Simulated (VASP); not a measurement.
# NaSr2 (P6/mmm) in VASP: relaxation of cell and atoms with PBE

Aim: the relaxation of cell and atoms of NaSr2 with PBE.

Everything below comes from runs of VASP 6.6.1. Logs are shortened: lines on timing, memory, paths and dates and some standing lists are left out, and cuts for length are marked.

## 1. The cell of the first run

It takes space group P6/mmm (No. 191, hexagonal). Conventional cell: a = 4.873 Å, b = 4.873 Å, c = 3.491 Å, α = 90.00°, β = 90.00°, γ = 120.00°. Na (site symmetry 6/mmm) has 12 Sr at 3.31 Å and 2 Na at 3.49 Å within 4.4 Å. Within 3.7 Å of Sr (site symmetry -6m2) lie 5 Sr at 2.81 to 3.49 Å and 6 Na at 3.31 Å.

The cell was generated, and may not be a known phase.

## 2. Relaxation of cell and atoms, PBE

Input file INCAR:

```
PREC = Accurate
ENCUT = 500
EDIFF = 1E-7
ISMEAR = 0
SIGMA = 0.2
LREAL = False
LASPH = True
NELM = 120
ALGO = Normal
ISIF = 3
LWAVE = False
LCHARG = False
GGA = PE
IBRION = 2
NSW = 36
EDIFFG = -0.08
GGA_COMPAT = False
NELMIN = 4
```

Input file KPOINTS:

```
regular mesh
0
Gamma
  5 5 6
```

Input file POSCAR:

```
NaSr2
1.0
    4.8731362300      0.0000000000      0.0000000000
   -2.4365681200      4.2202597700      0.0000000000
    0.0000000000      0.0000000000      3.4906722100
Na Sr
1 2
Direct
    0.0000000000      0.0000000000      0.0000000000
    0.3333333300      0.6666666700      0.5000000000
    0.6666666700      0.3333333300      0.5000000000
```

Potentials or basis: VASP PAW PBE potentials, release 64 (Na_pv, Sr_sv).

Launch:

```console
$ cat potpaw_PBE.64/Na_pv/POTCAR potpaw_PBE.64/Sr_sv/POTCAR > POTCAR
$ mpirun -np 1 vasp_std > vasp.out
```

OUTCAR:

```text
PREC = Accurate
   ENCUT = 500
   EDIFF = 1E-7
   ISMEAR = 0
   LREAL = False
   LASPH = True
   NELM = 120
   ISIF = 3
   GGA = PE
   IBRION = 2
   NSW = 36
   EDIFFG = -0.08
   NELMIN = 4

 ion  position               nearest neighbor table
   1  0.000  0.000  0.000-   2 3.31   3 3.31   2 3.31   3 3.31   3 3.31   3 3.31   2 3.31   2 3.31
                             3 3.31   3 3.31   2 3.31   2 3.31
   2  0.333  0.667  0.500-   3 2.81   3 2.81   3 2.81   1 3.31   1 3.31   1 3.31   1 3.31   1 3.31
                             1 3.31   3 4.48   3 4.48   3 4.48   3 4.48   3 4.48   3 4.48
   3  0.667  0.333  0.500-   2 2.81   2 2.81   2 2.81   1 3.31   1 3.31   1 3.31   1 3.31   1 3.31
                             1 3.31   2 4.48   2 4.48   2 4.48   2 4.48   2 4.48   2 4.48

  LATTYP: Found a hexagonal cell.
 ALAT       =     4.8731362300
 C/A-ratio  =     0.7163091786

  Lattice vectors:

 A1 = (   4.8731362300,   0.0000000000,   0.0000000000)
 A2 = (  -2.4365681200,   4.2202597700,   0.0000000000)
 A3 = (   0.0000000000,   0.0000000000,   3.4906722100)

Analysis of symmetry for initial positions (statically):
=====================================================================
 Subroutine PRICEL returns:
 Original cell was already a primitive cell.

 Routine SETGRP: Setting up the symmetry group for a
 hexagonal supercell.

 Subroutine GETGRP returns: Found 24 space group operations
 (whereof 24 operations were pure point group operations)
 out of a pool of 24 trial point group operations.

The static configuration has the point symmetry D_6h.

Analysis of symmetry for dynamics (positions and initial velocities):
=====================================================================
 Subroutine PRICEL returns:
 Original cell was already a primitive cell.

 Routine SETGRP: Setting up the symmetry group for a
 hexagonal supercell.

 Subroutine GETGRP returns: Found 24 space group operations
 (whereof 24 operations were pure point group operations)
 out of a pool of 24 trial point group operations.

The dynamic configuration has the point symmetry D_6h.

 Subroutine INISYM returns: Found 24 space group operations
 (whereof 24 operations are pure point group operations),
 and found     1 'primitive' translations

----------------------------------------------------------------------------------------

                                     Primitive cell

  volume of cell :      71.7888

  direct lattice vectors                    reciprocal lattice vectors
     4.873136230  0.000000000  0.000000000     0.205206658  0.118476120  0.000000000
    -2.436568120  4.220259770  0.000000000     0.000000000  0.236952239  0.000000000
     0.000000000  0.000000000  3.490672210     0.000000000  0.000000000  0.286477773

  length of vectors
     4.873136230  4.873136231  3.490672210     0.236952239  0.236952239  0.286477773

  position of ions in fractional coordinates (direct lattice)
     0.000000000  0.000000000  0.000000000
     0.333333330  0.666666670  0.500000000
     0.666666670  0.333333330  0.500000000

  ion indices of the primitive-cell ions
   primitive index   ion index
                 1           1
                 2           2
                 3           3

----------------------------------------------------------------------------------------

 KPOINTS: regular mesh

Automatic generation of k-mesh.
 Grid dimensions read from file:
 generate k-points for:    5    5    6

 Generating k-lattice:

  Cartesian coordinates                     Fractional coordinates (reciprocal lattice)
     0.041041332  0.023695224  0.000000000     0.200000000  0.000000000  0.000000000
     0.000000000  0.047390448  0.000000000     0.000000000  0.200000000  0.000000000
     0.000000000  0.000000000  0.047746295     0.000000000  0.000000000  0.166666667

  Length of vectors
     0.047390448  0.047390448  0.047746295

  Shift w.r.t. Gamma in fractional coordinates (k-lattice)
     0.000000000  0.000000000  0.000000000

 Subroutine IBZKPT returns following result:
 ===========================================

 Found     20 irreducible k-points:

 Following reciprocal coordinates:
            Coordinates               Weight
  0.000000  0.000000  0.000000      1.000000
  0.200000  0.000000  0.000000      6.000000
  0.400000  0.000000  0.000000      6.000000
  0.200000  0.200000  0.000000      6.000000
  0.400000  0.200000  0.000000      6.000000
  0.000000  0.000000  0.166667      2.000000
[... 12 lines left out ...]
  0.200000  0.200000  0.500000      6.000000
  0.400000  0.200000  0.500000      6.000000
   k-points           NKPTS =     20   k-points in BZ     NKDIM =     20   number of bands    NBANDS=     17
   number of dos      NEDOS =    301   number of ions     NIONS =      3
   total plane-waves  NPLWV =  36288
   dimension x,y,z NGX =    36 NGY =   36 NGZ =   28
   dimension x,y,z NGXF=    72 NGYF=   72 NGZF=   56
   ions per type =               1   2
   NGX,Y,Z   is equivalent  to a cutoff of  12.28, 12.28, 13.34 a.u.
   NGXF,Y,Z  is equivalent  to a cutoff of  24.56, 24.56, 26.67 a.u.
 SYSTEM =  unknown system
   PREC   = accura    normal or accurate (medium, high low for compatibility)
   ISTART =      0    job   : 0-new  1-cont  2-samecut
   ICHARG =      2    charge: 1-file 2-atom 10-const
   ISPIN  =      1    spin polarized calculation?
   LNONCOLLINEAR =      F non collinear calculations
   LSORBIT =      F    spin-orbit coupling
   LASPH  =      T    aspherical Exc in radial PAW
   ENCUT  =  500.0 eV  36.75 Ry    6.06 a.u.   8.88  8.88  6.36*2*pi/ulx,y,z
   NELM   =    120;   NELMIN=  4; NELMDL= -5     # of ELM steps
   EDIFF  = 0.1E-06   stopping-criterion for ELM
   LREAL  =      F    real-space projection
   EDIFFG = -.8E-01   stopping-criterion for IOM
   NSW    =     36    number of steps for IOM
   IBRION =      2    ionic relax: 0-MD 1-quasi-New 2-CG
   NFREE  =      1    steps in history (QN), initial steepest desc. (CG)
   ISIF   =      3    stress and relaxation
   ISYM   =      2    0-nonsym 1-usesym 2-fastsym
   POTIM  = 0.5000    time-step for ionic-motion
   TEBEG  =    0.0;   TEEND  =   0.0 temperature during run
   PSTRESS=    0.0 pullay stress
   NELECT =      27.0000    total number of electrons
   NUPDOWN=      -1.0000    fix difference up-down
   EMIN   =  10.00;   EMAX   =-10.00  energy-range for DOS
   EFERMI =   0.00;   METHOD = LEGACY
   ISMEAR =     0;   SIGMA  =   0.20  broadening in eV -4-tet -1-fermi 0-gaus
   EFERMI_NEDOS =   21; number of points for ismear=-14 and -15
   IALGO  =     38    algorithm
   IMIX   =      4    mixing-type and parameters
     AMIX     =   0.40;   BMIX     =  1.00
     AMIX_MAG =   1.60;   BMIX_MAG =  1.00
  volume/ion in A,a.u.               =      23.93       161.48
  Fermi-wavevector in a.u.,A,eV,Ry     =   1.181709  2.233106 18.999662  1.396436
  Thomas-Fermi vector in A             =   2.317977
   LORBIT       =      0    0 simple, 1 ext, 2 COOP (PROOUT), +10 PAW based schemes
   GGA     = PE    functional components
   LHFCALC =     F    Hartree Fock is set to
   AEXX    =    0.0000 exact exchange contribution
   IVDW    =     0    specifies the selected vdW correction
   LEPSILON=     F    determine dielectric tensor
   LRPA    =     F    only Hartree local field effects (RPA)
 conjugate gradient relaxation of ions
 non-spin polarized calculation
 Gauss-broadening in eV      SIGMA  =   0.20
  energy-cutoff  :      500.00
  volume of cell :       71.79
 maximum number of plane-waves:      1843
 NGX is ok and might be reduce to    36

--------------------------------------- Ionic step        1  -------------------------------------------

 number of electron      26.9999983 magnetization

 Free energy of the ion-electron system (eV)
  ---------------------------------------------------
  ext. energy  EPLUGINS =         0.00000000
  ---------------------------------------------------
  free energy    TOTEN  =        -0.25652639 eV

  energy without entropy =       -0.16342434  energy(sigma->0) =       -0.20997537

 E-fermi :   4.2286     XC(G=0):  -9.6137

 val. band max:        4.2228583792   @ k =   0.2000   0.0000   0.3333
 cond. band min:       4.2400784732   @ k =   0.2000   0.2000   0.3333
 fundamental gap:      0.0172200940
 Fermi energy:         4.2285721915

 k-point     1 :       0.0000    0.0000    0.0000
  band No.  band energies     occupation
      1     -32.0709      2.00000
      2     -31.2859      2.00000
      3     -19.6494      2.00000
      4     -19.6494      2.00000
      5     -19.5925      2.00000
      6     -15.0055      2.00000
[... 9 lines left out ...]
     16       6.7170      0.00000
     17       7.7415      0.00000
[... 585 lines left out ...]
 POSITION                                       TOTAL-FORCE (eV/Angst)
 -----------------------------------------------------------------------------------
     -3.34679      5.79680      4.01747        -0.000000      0.000000     -0.000000
     -0.00000      3.86454      2.00874        -0.000000      0.000000      0.000000
      3.34679      1.93227      2.00874         0.000000     -0.000000     -0.000000
 -----------------------------------------------------------------------------------
    total drift:                               -0.000000      0.000000      0.000000

  FREE ENERGIE OF THE ION-ELECTRON SYSTEM (eV)
  ---------------------------------------------------
  free  energy   TOTEN  =        -4.0806895206 eV

  energy  without entropy=       -4.0191703278  energy(sigma->0) =       -4.04992992

--------------------------------------- Ionic step        7  -------------------------------------------

 number of electron      27.0000027 magnetization

 Free energy of the ion-electron system (eV)
  ---------------------------------------------------
  ext. energy  EPLUGINS =         0.00000000
  ---------------------------------------------------
  free energy    TOTEN  =        -4.08734995 eV

  energy without entropy =       -4.02640506  energy(sigma->0) =       -4.05687750

 E-fermi :   1.0187     XC(G=0):  -6.9799

 val. band max:        0.9049745936   @ k =   0.2000   0.0000   0.0000
 cond. band min:       1.0487690191   @ k =   0.4000   0.2000   0.5000
 fundamental gap:      0.1437944255
 Fermi energy:         1.0187198961

 k-point     1 :       0.0000    0.0000    0.0000
  band No.  band energies     occupation
      1     -35.8328      2.00000
      2     -35.8087      2.00000
      3     -23.4625      2.00000
      4     -23.4504      2.00000
      5     -23.4504      2.00000
      6     -17.9046      2.00000
[... 9 lines left out ...]
     16       1.5662      0.00011
     17       1.7619      0.00000
[... 400 lines left out ...]
 POSITION                                       TOTAL-FORCE (eV/Angst)
 -----------------------------------------------------------------------------------
      6.72773     -0.00000     -0.00000         0.000000      0.000000      0.000000
     -0.00000      3.88426      1.97516         0.000000     -0.000000     -0.000000
      3.36387      1.94213      1.97516        -0.000000      0.000000      0.000000
 -----------------------------------------------------------------------------------
    total drift:                                0.000000      0.000000     -0.000000

  FREE ENERGIE OF THE ION-ELECTRON SYSTEM (eV)
  ---------------------------------------------------
  free  energy   TOTEN  =        -4.0873499515 eV

  energy  without entropy=       -4.0264050570  energy(sigma->0) =       -4.05687750

 reached required accuracy - stopping structural energy minimisation
```

It took 3.4 min on 1 thread of Intel Xeon 8481C, shared host; peak memory 0.19 GiB.

What came out:

```yaml
Free_energy: -4.0873 eV
Relaxed_volume: 51.62 Å³/atom
Relaxed_cell: a = 6.728 Å, b = 6.728 Å, c = 3.950 Å, α = 90.00°, β = 90.00°, γ = 120.00°
Space_group_after_relaxing_to_0.1_Å: P6/mmm (No. 191)
Energy_gained_by_relaxing: 1276.9 meV/atom
Ionic_steps: 7
Pressure_after_relaxing: -0.2 GPa
Band_gap_on_the_k_mesh: zero (an odd number of electrons rules out a gap without spin polarisation)
```

Step by step:
```tsv
step	energy change (eV)	largest force (eV/Å)	pressure (GPa)	volume (Å³)
1	0.0000	0.0000	21.73	71.79
2	-3.1124	0.0000	5.21	110.81
3	-3.7504	0.0000	0.79	143.06
4	-3.7945	0.0000	-0.07	154.84
5	-3.7952	0.0000	-0.23	157.39
6	-3.8242	0.0000	-0.22	155.88
7	-3.8308	0.0000	-0.20	154.85
```

Final structure:
```yaml
crystal:
  lattice:
    - [6.72773, 0.00000, 0.00000]
    - [-3.36387, 5.82639, 0.00000]
    - [0.00000, 0.00000, 3.95031]
  atoms:
    - { symbol: Na, position: [0.00000, 0.00000, 0.00000] }
    - { symbol: Sr, position: [0.33333, 0.66667, 0.50000] }
    - { symbol: Sr, position: [0.66667, 0.33333, 0.50000] }
```

Levels at points of the mesh, in eV from the Fermi level:
```
           k point  band 9  band 10  band 11  band 12  band 13  band 14  band 15  band 16  band 17
(0.00, 0.00, 0.00)  -18.75   -18.70   -18.67    -3.38     0.30     0.30     0.47     0.55     0.74
(0.00, 0.00, 0.50)  -18.87   -18.73   -18.73    -1.16    -0.47     0.41     0.41     1.69     1.69
```

Caveat: the volume moved by over 15 % at a fixed basis, so the end points are rough.

The gap in the log of VASP goes by the Fermi energy; the results here count the filled bands.